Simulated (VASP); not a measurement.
# GaP (R3m) in VASP: notebook

GaP is run at these levels: PBE; tasks: single point.

Program: VASP 6.6.1. These are calculated values, not measurements. Logs are shortened: lines on timing, memory, paths and dates and some standing lists are left out, and cuts for length are marked.

### 1 The cell of the first run

The structure is trigonal, space group R3m (No. 160). The conventional cell has a = 4.050 Å, b = 4.050 Å, c = 9.387 Å, α = 90.00°, β = 90.00°, γ = 120.00°. Within 3.2 Å of Ga (site symmetry 3m) lie 4 P at 2.39 to 2.45 Å. P (site symmetry 3m) has 4 Ga at 2.39 to 2.45 Å within 3.2 Å.

### 2 Single point, PBE

Input file INCAR:

```
PREC     = Accurate       # precision mode
ENCUT    = 500            # plane-wave cutoff, eV
EDIFF    = 1E-6           # SCF threshold, eV
ISMEAR   = 0              # smearing method
SIGMA    = 0.02           # smearing width, eV
LREAL    = F              # projectors in reciprocal space
LASPH    = T              # aspherical terms in the spheres
NELM     = 120            # most SCF steps
ALGO     = Normal         # electronic algorithm
ISIF     = 2              # what is computed and relaxed
LWAVE    = F              # write WAVECAR
LCHARG   = F              # write CHGCAR
GGA      = PE             # functional
NBANDS   = 16             # bands
GGA_COMPAT= F
```

Input file KPOINTS:

```
regular mesh
0
Gamma
  9 9 9
```

Input file POSCAR:

```
GaP
1.0
    4.0500342335      0.0000000000      0.0000000000
   -2.0250171167      3.5074325324      0.0000000000
    2.0250171167     -1.1691441775      3.1291143127
Ga P
1 1
Direct
    0.0021200199     -0.0021200199     -0.0063600597
    0.7478799801      0.2521200199      0.7563600597
```

Potentials or basis: VASP PAW PBE potentials, release 64 (Ga_d, P).

Run with:

```bash
$ cat potpaw_PBE.64/Ga_d/POTCAR potpaw_PBE.64/P/POTCAR > POTCAR
$ mpirun -np 1 vasp_std > vasp.out
```

OUTCAR:

```text
PREC = Accurate
   ENCUT = 500
   EDIFF = 1E-6
   ISMEAR = 0
   LREAL = F
   LASPH = T
   NELM = 120
   ISIF = 2
   GGA = PE

 ion  position               nearest neighbor table
   1  0.002  0.998  0.994-   2 2.39   2 2.45   2 2.45   2 2.45
   2  0.748  0.252  0.756-   1 2.39   1 2.45   1 2.45   1 2.45

  LATTYP: Found a trigonal (rhomboedric) cell.
 ALAT       =     3.9062704480
 COS(alpha) =     0.4625194208

  Lattice vectors:

 A1 = (   0.0000000000,   2.3382883549,   3.1291143127)
 A2 = (  -2.0250171168,  -1.1691441775,   3.1291143127)
 A3 = (   2.0250171167,  -1.1691441775,   3.1291143127)

Analysis of symmetry for initial positions (statically):
=====================================================================
 Subroutine PRICEL returns:
 Original cell was already a primitive cell.

 Routine SETGRP: Setting up the symmetry group for a
 trigonal (rhombohedral) supercell.

 Subroutine GETGRP returns: Found  6 space group operations
 (whereof  6 operations were pure point group operations)
 out of a pool of 12 trial point group operations.

The static configuration has the point symmetry C_3v.

Analysis of symmetry for dynamics (positions and initial velocities):
=====================================================================
 Subroutine PRICEL returns:
 Original cell was already a primitive cell.

 Routine SETGRP: Setting up the symmetry group for a
 trigonal (rhombohedral) supercell.

 Subroutine GETGRP returns: Found  6 space group operations
 (whereof  6 operations were pure point group operations)
 out of a pool of 12 trial point group operations.

The dynamic configuration has the point symmetry C_3v.

 Subroutine INISYM returns: Found  6 space group operations
 (whereof  6 operations are pure point group operations),
 and found     1 'primitive' translations

----------------------------------------------------------------------------------------

                                     Primitive cell

  volume of cell :      44.4498

  direct lattice vectors                    reciprocal lattice vectors
     4.050034233  0.000000000  0.000000000     0.246911493  0.142554417 -0.106526416
    -2.025017117  3.507432532  0.000000000     0.000000000  0.285108834  0.106526416
     2.025017117 -1.169144177  3.129114313     0.000000000  0.000000000  0.319579248

  length of vectors
     4.050034233  4.050034233  3.906270448     0.304359860  0.304359860  0.319579248

  position of ions in fractional coordinates (direct lattice)
     0.002120020  0.997879980  0.993639940
     0.747879980  0.252120020  0.756360060

  ion indices of the primitive-cell ions
   primitive index   ion index
                 1           1
                 2           2

----------------------------------------------------------------------------------------

 KPOINTS: regular mesh

Automatic generation of k-mesh.
 Grid dimensions read from file:
 generate k-points for:    9    9    9

 Generating k-lattice:

  Cartesian coordinates                     Fractional coordinates (reciprocal lattice)
     0.027434610  0.015839380 -0.011836268     0.111111111 -0.000000000  0.000000000
     0.000000000  0.031678759  0.011836268     0.000000000  0.111111111 -0.000000000
     0.000000000  0.000000000  0.035508805     0.000000000  0.000000000  0.111111111

  Length of vectors
     0.033817762  0.033817762  0.035508805

  Shift w.r.t. Gamma in fractional coordinates (k-lattice)
     0.000000000  0.000000000  0.000000000

 Subroutine IBZKPT returns following result:
 ===========================================

 Found     85 irreducible k-points:

 Following reciprocal coordinates:
            Coordinates               Weight
  0.000000  0.000000  0.000000      1.000000
  0.111111 -0.000000  0.000000      6.000000
  0.222222 -0.000000  0.000000      6.000000
  0.333333  0.000000 -0.000000      6.000000
  0.444444 -0.000000  0.000000      6.000000
  0.111111  0.111111 -0.000000      6.000000
[... 16 lines left out ...]
 -0.333333  0.333333  0.000000      6.000000
  0.444444  0.444444  0.000000      6.000000
 [... further k-points ...]
   k-points           NKPTS =     85   k-points in BZ     NKDIM =     85   number of bands    NBANDS=     16
   number of dos      NEDOS =    301   number of ions     NIONS =      2
   total plane-waves  NPLWV =  25200
   dimension x,y,z NGX =    30 NGY =   30 NGZ =   28
   dimension x,y,z NGXF=    60 NGYF=   60 NGZF=   56
   ions per type =               1   1
   NGX,Y,Z   is equivalent  to a cutoff of  12.31, 12.31, 11.92 a.u.
   NGXF,Y,Z  is equivalent  to a cutoff of  24.63, 24.63, 23.83 a.u.
 SYSTEM =  unknown system
   PREC   = accura    normal or accurate (medium, high low for compatibility)
   ISTART =      0    job   : 0-new  1-cont  2-samecut
   ICHARG =      2    charge: 1-file 2-atom 10-const
   ISPIN  =      1    spin polarized calculation?
   LNONCOLLINEAR =      F non collinear calculations
   LSORBIT =      F    spin-orbit coupling
   LASPH  =      T    aspherical Exc in radial PAW
   ENCUT  =  500.0 eV  36.75 Ry    6.06 a.u.   7.38  7.38  7.12*2*pi/ulx,y,z
   NELM   =    120;   NELMIN=  2; NELMDL= -5     # of ELM steps
   EDIFF  = 0.1E-05   stopping-criterion for ELM
   LREAL  =      F    real-space projection
[... 7 lines left out ...]
   TEBEG  =    0.0;   TEEND  =   0.0 temperature during run
   PSTRESS=    0.0 pullay stress
   NELECT =      18.0000    total number of electrons
   NUPDOWN=      -1.0000    fix difference up-down
   EMIN   =  10.00;   EMAX   =-10.00  energy-range for DOS
   EFERMI =   0.00;   METHOD = LEGACY
   ISMEAR =     0;   SIGMA  =   0.02  broadening in eV -4-tet -1-fermi 0-gaus
   EFERMI_NEDOS =   21; number of points for ismear=-14 and -15
   IALGO  =     38    algorithm
   IMIX   =      4    mixing-type and parameters
     AMIX     =   0.40;   BMIX     =  1.00
     AMIX_MAG =   1.60;   BMIX_MAG =  1.00
  volume/ion in A,a.u.               =      22.22       149.98
  Fermi-wavevector in a.u.,A,eV,Ry     =   1.211181  2.288801 19.959207  1.466960
  Thomas-Fermi vector in A             =   2.346705
   LORBIT       =      0    0 simple, 1 ext, 2 COOP (PROOUT), +10 PAW based schemes
   GGA     = PE    functional components
   LHFCALC =     F    Hartree Fock is set to
   AEXX    =    0.0000 exact exchange contribution
   IVDW    =     0    specifies the selected vdW correction
   LEPSILON=     F    determine dielectric tensor
   LRPA    =     F    only Hartree local field effects (RPA)
 non-spin polarized calculation
 Gauss-broadening in eV      SIGMA  =   0.02
  energy-cutoff  :      500.00
  volume of cell :       44.45
 maximum number of plane-waves:      1154
 NGX is ok and might be reduce to    30
   NGX = 15   NGY = 15   NGZ = 15

 number of electron      17.9999998 magnetization

 Free energy of the ion-electron system (eV)
  ---------------------------------------------------
  ext. energy  EPLUGINS =         0.00000000
  ---------------------------------------------------
  free energy    TOTEN  =        -9.05730479 eV

  energy without entropy =       -9.05730479  energy(sigma->0) =       -9.05730479

 E-fermi :   4.0012     XC(G=0):  -9.4161

 val. band max:        3.9124836558   @ k =   0.0000   0.0000   0.0000
 cond. band min:       4.6817189008   @ k =   0.0000   0.0000   0.4444
 fundamental gap:      0.7692352450
 Fermi energy:         4.0011972949

 k-point     1 :       0.0000    0.0000    0.0000
  band No.  band energies     occupation
      1     -10.6836      2.00000
      2     -10.6796      2.00000
      3     -10.6796      2.00000
      4     -10.6068      2.00000
      5     -10.6068      2.00000
      6      -8.0820      2.00000
[... 8 lines left out ...]
     15      13.4178      0.00000
     16      13.4178      0.00000

 k-point     2 :       0.1111   -0.0000    0.0000
  band No.  band energies     occupation
      1     -10.6880      2.00000
      2     -10.6790      2.00000
      3     -10.6772      2.00000
      4     -10.6071      2.00000
      5     -10.6065      2.00000
      6      -7.9450      2.00000
[... 8 lines left out ...]
     15      12.8726      0.00000
     16      13.1264      0.00000

 k-point     3 :       0.2222   -0.0000    0.0000
  band No.  band energies     occupation
      1     -10.7035      2.00000
      2     -10.6732      2.00000
      3     -10.6713      2.00000
      4     -10.6074      2.00000
      5     -10.6051      2.00000
      6      -7.5528      2.00000
[... 8 lines left out ...]
     15      12.8351      0.00000
     16      13.5932      0.00000

 k-point     4 :       0.3333    0.0000   -0.0000
  band No.  band energies     occupation
      1     -10.7205      2.00000
      2     -10.6675      2.00000
      3     -10.6657      2.00000
      4     -10.6067      2.00000
      5     -10.6022      2.00000
      6      -6.9817      2.00000
[... 8 lines left out ...]
     15      13.2057      0.00000
     16      13.7170      0.00000

 k-point     5 :       0.4444   -0.0000    0.0000
  band No.  band energies     occupation
      1     -10.7312      2.00000
      2     -10.6645      2.00000
      3     -10.6628      2.00000
      4     -10.6055      2.00000
      5     -10.5995      2.00000
      6      -6.4646      2.00000
[... 8 lines left out ...]
     15      14.1888      0.00000
     16      14.9716      0.00000

 k-point     6 :       0.1111    0.1111   -0.0000
  band No.  band energies     occupation
      1     -10.6968      2.00000
      2     -10.6768      2.00000
      3     -10.6721      2.00000
      4     -10.6079      2.00000
      5     -10.6057      2.00000
      6      -7.7279      2.00000
[... 8 lines left out ...]
     15      12.9791      0.00000
     16      13.7117      0.00000

 k-point     7 :       0.2222    0.1111   -0.0000
  band No.  band energies     occupation
      1     -10.7122      2.00000
      2     -10.6705      2.00000
      3     -10.6659      2.00000
      4     -10.6077      2.00000
      5     -10.6049      2.00000
      6      -7.2737      2.00000
[... 8 lines left out ...]
     15      13.3602      0.00000
     16      14.4266      0.00000

 k-point     8 :       0.3333    0.1111   -0.0000
  band No.  band energies     occupation
      1     -10.7267      2.00000
      2     -10.6648      2.00000
      3     -10.6615      2.00000
      4     -10.6064      2.00000
      5     -10.6031      2.00000
      6      -6.6904      2.00000
[... 8 lines left out ...]
     15      13.8433      0.00000
     16      14.8985      0.00000

 k-point     9 :       0.4444    0.1111    0.0000
  band No.  band energies     occupation
      1     -10.7345      2.00000
      2     -10.6618      2.00000
      3     -10.6595      2.00000
      4     -10.6070      2.00000
      5     -10.6000      2.00000
      6      -6.2893      2.00000
[... 8 lines left out ...]
     15      14.3163      0.00000
     16      15.0544      0.00000
[... 172 lines left out ...]
 k-point    19 :      -0.2222    0.2222   -0.0000
  band No.  band energies     occupation
      1     -10.7210      2.00000
      2     -10.6635      2.00000
      3     -10.6596      2.00000
      4     -10.6156      2.00000
      5     -10.6003      2.00000
      6      -7.3482      2.00000
[... 8 lines left out ...]
     15      14.1351      0.00000
     16      15.2363      0.00000

 k-point    20 :       0.3333    0.3333    0.0000
  band No.  band energies     occupation
      1     -10.7460      2.00000
      2     -10.6509      2.00000
      3     -10.6467      2.00000
      4     -10.6157      2.00000
      5     -10.6001      2.00000
      6      -5.8070      2.00000
[... 8 lines left out ...]
     15      13.4196      0.00000
     16      17.9126      0.00000

 k-point    21 :       0.4444    0.3333    0.0000
  band No.  band energies     occupation
      1     -10.7542      2.00000
      2     -10.6444      2.00000
      3     -10.6420      2.00000
      4     -10.6218      2.00000
      5     -10.5955      2.00000
      6      -5.6937      2.00000
[... 8 lines left out ...]
     15      14.7326      0.00000
     16      16.8350      0.00000

 k-point    22 :      -0.4444    0.3333   -0.0000
  band No.  band energies     occupation
      1     -10.7557      2.00000
      2     -10.6437      2.00000
      3     -10.6395      2.00000
      4     -10.6252      2.00000
      5     -10.5933      2.00000
      6      -6.0398      2.00000
[... 8 lines left out ...]
     15      15.4962      0.00000
     16      16.7078      0.00000

 k-point    23 :      -0.3333    0.3333    0.0000
  band No.  band energies     occupation
      1     -10.7482      2.00000
      2     -10.6484      2.00000
      3     -10.6429      2.00000
      4     -10.6240      2.00000
      5     -10.5947      2.00000
      6      -6.5253      2.00000
[... 8 lines left out ...]
     15      14.9719      0.00000
     16      17.3488      0.00000

 k-point    24 :       0.4444    0.4444    0.0000
  band No.  band energies     occupation
      1     -10.7636      2.00000
      2     -10.6387      2.00000
      3     -10.6344      2.00000
      4     -10.6274      2.00000
      5     -10.5917      2.00000
      6      -5.5286      2.00000
[... 8 lines left out ...]
     15      15.2407      0.00000
     16      16.3877      0.00000

 [... further k-points ...]
[... 5 lines left out ...]
  --------------------------------------------------------------------------------------
  -------------------------------------------------------------------------------------
  Total       -1.7129244     -1.7129244      0.0120518     -0.0000000     -0.0000000     -0.0000000
  in kB      -61.7418060    -61.7418060      0.4344024     -0.0000000     -0.0000000     -0.0000000
  external PRESSURE =     -41.0164032 kB  Pullay stress =       0.0000000 kB

 VOLUME and BASIS-vectors are now :
 -----------------------------------------------------------------------------
  energy-cutoff  :      500.00
  volume of cell :       44.45
      direct lattice vectors                 reciprocal lattice vectors
     4.050034233  0.000000000  0.000000000     0.246911493  0.142554417 -0.106526416
    -2.025017117  3.507432532  0.000000000     0.000000000  0.285108834  0.106526416
     2.025017117 -1.169144177  3.129114313     0.000000000  0.000000000  0.319579248

 POSITION                                       TOTAL-FORCE (eV/Angst)
 -----------------------------------------------------------------------------------
      0.00000      2.33829      3.10921         0.000000      0.000000     -0.000595
      4.05003     -0.00000      2.36674        -0.000000     -0.000000      0.000595
 -----------------------------------------------------------------------------------
    total drift:                                0.000048     -0.000028      0.000169

  FREE ENERGIE OF THE ION-ELECTRON SYSTEM (eV)
  ---------------------------------------------------
  free  energy   TOTEN  =        -9.0573047924 eV

  energy  without entropy=       -9.0573047924  energy(sigma->0) =       -9.05730479
```

Wall time 46 s (1 thread of Intel Xeon 8259CL, shared host); peak memory 0.17 GiB.

Results:

| Quantity | Value |
| --- | --- |
| Free energy | -9.0573 eV |
| Pressure | -4.1 GPa |
| Band gap on the k mesh | 0.77 eV (least direct gap 0.83 eV) |

Stress tensor (GPa, compression positive):
```
-6.17  0.00  0.00
 0.00 -6.17  0.00
 0.00  0.00  0.04
```

Caveat: the stress differs along the axes, from -6 to 0 GPa; semilocal functionals underestimate gaps, and a narrow one can read as zero.

### 3 Single point, PBE

Input file INCAR:

```
SYSTEM = GaP
PREC = Accurate ; ENCUT = 500
EDIFF = 1E-6 ; ISMEAR = 0
SIGMA = 0.02 ; LREAL = .False.
LASPH = .True. ; NELM = 120
ALGO = Normal ; ISIF = 2
LWAVE = .False. ; LCHARG = .False.
GGA = PE ; NBANDS = 16
GGA_COMPAT = .False.
```

Input file KPOINTS:

```
regular mesh
0
Gamma
  9 9 9
  0 0 0
```

POSCAR is that of step 2.

Potentials or basis: VASP PAW PBE potentials, release 64 (Ga_d, P).

Run with:

```bash
$ cat potpaw_PBE.64/Ga_d/POTCAR potpaw_PBE.64/P/POTCAR > POTCAR
$ mpirun -np 1 vasp_std > vasp.out
```

It took 52 s on 1 thread of Intel Xeon 8259CL, shared host; peak memory 0.17 GiB.

The run converged. Its results:

```yaml
Free_energy: -9.0573 eV
Pressure: -4.1 GPa
Band_gap_on_the_k_mesh: 0.77 eV (least direct gap 0.83 eV)
```

Stress tensor (GPa, compression positive):
```
-6.17  0.00  0.00
 0.00 -6.17  0.00
 0.00  0.00  0.04
```

Levels at points of the mesh, in eV from the valence-band top:
```
           k point  band 7  band 8  band 9  band 10  band 11  band 12
(0.00, 0.00, 0.00)   -0.26   -0.26    0.00     0.83     3.54     3.54
```

Caveat: the stress differs along the axes, from -6 to 0 GPa; semilocal functionals underestimate gaps, and a narrow one can read as zero.
